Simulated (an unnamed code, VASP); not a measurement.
## Two plane-wave programs on TiNi

POSCAR

```
TiNi
1.0
    2.9880661300      0.0000000000      0.0000000000
    0.0000000000      2.9880661300      0.0000000000
    0.0000000000      0.0000000000      2.9880661300
Ti Ni
1 1
Direct
    0.5000000000      0.5000000000      0.5000000000
    0.0000000000      0.0000000000      0.0000000000
```

File INCAR.step1:

```
SYSTEM = TiNi
  PREC = Accurate
  ENCUT = 520
  ISMEAR = -1
  SIGMA = 0.05
  LREAL = .False.
  LASPH = .True.
  NELM = 60
  NBANDS = 18
  GGA = PE
  ALGO = Normal
  EDIFF = 1E-4
  LWAVE = .True.
  LCHARG = .False.
```

The input INCAR.step2:

```
SYSTEM = TiNi
  PREC = Accurate
  ENCUT = 520
  EDIFF = 1E-8
  ISMEAR = -1
  SIGMA = 0.05
  LREAL = .False.
  LASPH = .True.
  NELM = 60
  ALGO = Normal
  ISIF = 2
  LWAVE = .False.
  LCHARG = .False.
  METAGGA = R2SCAN
  LMIXTAU = .True.
  LEFG = .True.
  NBANDS = 18
  ISTART = 1
```

KPOINTS

```
regular mesh
0
Gamma
  14 14 14
  0 0 0
```

Input for the unnamed code:

```yaml
crystal:
  lattice:
    - [2.98806613, 0.0, 0.0]
    - [0.0, 2.98806613, 0.0]
    - [0.0, 0.0, 2.98806613]
  atoms:
    - { symbol: Ti, position: [0.5, 0.5, 0.5] }
    - { symbol: Ni, position: [0.0, 0.0, 0.0] }
kpoints:
  mp_grid: { grid: [14, 14, 14] }
  band_path:
    path:
      - [0.0, 0.0, 0.0]
      - [0.0, 0.5, 0.0]
      - [0.5, 0.5, 0.0]
      - [0.0, 0.0, 0.0]
      - [0.5, 0.5, 0.5]
      - [0.0, 0.5, 0.0]
      - [0.5, 0.5, 0.5]
      - [0.5, 0.5, 0.0]
    npoints: 8
scf:
  occupations: { method: fermi_dirac, width: 0.05 }
hamiltonian:
  xc: r2scan
  pseudopotentials: { kind: paw }
output:
  forces: true
  stress: true
  eigenvalues: true
  efg: { contact_densities: true }
  populations: true
  bader: true
  dos: { projected: true, de: 0.2, e_range: [-14, 8] }
```

Alike in both runs: task electric field gradients; functional r2SCAN; k mesh 14 × 14 × 14; occupations fermi-dirac, width 0.05 eV; no spin polarisation.

|  | VASP | unnamed code |
| --- | --- | --- |
| version | VASP 6.6.1 | unnamed code |
| potentials or method | VASP PAW PBE potentials, release 64 (Ti_sv, Ni) | PAW with the unnamed code's default frozen-core files, scalar-relativistic |
| plane-wave cutoff (eV) | 520 | 500 |
| valence electrons in the cell | 22 | 30 |

VASP gave:

```
pressure (GPa) : 0.6
```

**Question.** Which values does the unnamed code return?

**Answer.** Pressure (GPa): 0.1.

VASP's potentials were made for PBE, not for r2SCAN. VASP's potentials hold 22 valence electrons a cell and the unnamed code's 30, so a difference there can come from the potentials and not from the codes.

Run times:

- unnamed code: 15 s of wall time on 1 thread (processor not recorded), started by `dft run input.yaml --threads 1 --pin off --max-ram 2048MiB --backend cpu --events-out ev --progress --plain --runs-dir out`.

Each time is that of a single run on a host shared with other jobs, which can slow it. A run may also have computed things that aren't shown. The unnamed code was a development build. These times show the scale of the cost.
